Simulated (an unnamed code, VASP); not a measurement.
**ZnS in VASP and in the unnamed code**

```
Zn S
1.0
     3.84672    0.00000    0.00000
    -1.92336    3.33136    0.00000
     0.00000    0.00000   12.59023
Zn S
4 4
Direct
  0.00000 0.00000 0.01991
  0.00000 0.00000 0.51991
  0.33333 0.66667 0.26988
  0.66667 0.33333 0.76988
  0.00000 0.00000 0.18729
  0.00000 0.00000 0.68729
  0.33333 0.66667 0.43764
  0.66667 0.33333 0.93764
```

Change from the starting cell: all Zn atoms moved +0.250 Å, as atom 1 along Cartesian [0 0 1].

Alike in both runs: task single point; functional PBE; k mesh 12 × 12 × 2; occupations gaussian, width 0.05 eV; no spin polarisation.

|  | VASP | unnamed code |
| --- | --- | --- |
| version | VASP 6.6.1 | unnamed code |
| potentials or method | VASP PAW PBE potentials, release 64 (Zn, S) | scalar-relativistic, plane waves, PAW |
| plane-wave cutoff (eV) | 520 | 420 |
| valence electrons in the cell | 72 | 72 |

|  | VASP | unnamed code | unnamed code less VASP |
| --- | --- | --- | --- |
| gap on the k mesh at the Fermi level (eV) | 1.95 | 1.94 | -0.008 |
| least direct gap on the mesh (eV) | 1.95 | 1.94 | -0.008 |
| pressure (GPa) | 2.8 | 2.7 | -0.15 |
| traceless stress, the component that is largest in VASP (GPa) | 10.15 | 10.07 | -0.082 |
| rms of the force components (eV/Å) | 1.363 | 1.357 | -0.0062 |

Atom by atom the forces differ by 0.006 eV/Å (rms over components).

Run times:

|  | VASP | unnamed code |
| --- | --- | --- |
| wall time | not given | 5.8 s |
| run on | 1 core | 2 threads |
| processor | Intel Xeon 6975P-C (Granite Rapids) | Intel Xeon 6975P-C (Granite Rapids) |
| launch command | `mpirun -np 1 vasp_std > vasp.out` | `dft run input.yaml --threads 2 --pin off --max-ram 5120MiB --backend cpu --events-out ev --progress --plain --runs-dir out` |

Each run was timed once on a shared host, so it is rough. A time includes anything else that the run computed. The unnamed code was a development build.
